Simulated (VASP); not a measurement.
**RuC2: relaxation of cell and atoms with PBE**

RuC2:

```
Ru C
1.0
    -1.78897    1.78897    4.02611
     1.78897   -1.78897    4.02611
     1.78897    1.78897   -4.02611
Ru C
2 4
Direct
  0.00000 0.00000 0.00000
  0.75000 0.25000 0.50000
  0.40637 0.40637 0.00000
  0.15637 0.65637 0.50000
  0.34363 0.84363 0.50000
  0.59363 0.59363 0.00000
```

| Quantity | Value |
| --- | --- |
| Program | VASP 6.6.1 |
| Task | relaxation of cell and atoms |
| Functional | PBE |
| Potentials or basis | VASP PAW PBE potentials, release 64 (Ru_pv, C) |
| Cutoff | 600 eV |
| k mesh | 14 × 14 × 14 |
| Occupations | gaussian, width 0.1 eV |
| Spin | no spin polarisation |
| Dipole correction | no |
| Further INCAR settings | ALGO = Normal; EDIFF = 1e-06; IBRION = 2; EDIFFG = -0.01; NSW = 100; ISIF = 3 |

```
Relaxed volume                        : 8.59 Å³/atom
Relaxed cell                          : a = 4.754 Å, b = 4.754 Å, c = 4.754 Å, α = 135.80°, β = 135.80°, γ = 64.30°
Space group after relaxing (to 0.1 Å) : I4_1/amd (No. 141)
Energy gained by relaxing             : 0.0 meV/atom
Ionic steps                           : 4
Pressure after relaxing               : 0.1 GPa
Band gap on the k mesh                : zero (bands 22 and 23 overlap by 0.86 eV)
```

Stress tensor (GPa, compression positive):
```
0.11 0.00 0.00
0.00 0.11 0.00
0.00 0.00 0.02
```

Final structure:
```
CELL_PARAMETERS angstrom
-1.78884 1.78884 4.02542
1.78884 -1.78884 4.02542
1.78884 1.78884 -4.02542
ATOMIC_POSITIONS crystal
Ru 0.00000 0.00000 0.00000
Ru 0.75000 0.25000 0.50000
C 0.40622 0.40622 0.00000
C 0.15622 0.65622 0.50000
C 0.34378 0.84378 0.50000
C 0.59378 0.59378 0.00000
```

Levels at points of the mesh, in eV from the Fermi level:
```
           k point  band 18  band 19  band 20  band 21  band 22  band 23  band 24  band 25  band 26
(0.00, 0.00, 0.00)    -2.82    -2.06    -2.06    -1.17    -0.85    -0.54     2.43     2.44     2.51
(0.50, 0.00, 0.00)    -2.16    -2.06    -2.01    -1.23    -0.37     0.36     1.71     1.93     2.14
(0.50, 0.50, 0.00)    -1.99    -1.12    -1.12    -0.84    -0.84     1.47     1.47     2.51     2.51
(0.50, 0.50, 0.50)    -2.08    -1.90    -1.90    -1.79    -1.79     1.81     1.81     2.63     2.63
```

It took 23 min on 1 thread of Intel Xeon 6975P-C, on a shared host, peak memory 0.5 GiB.
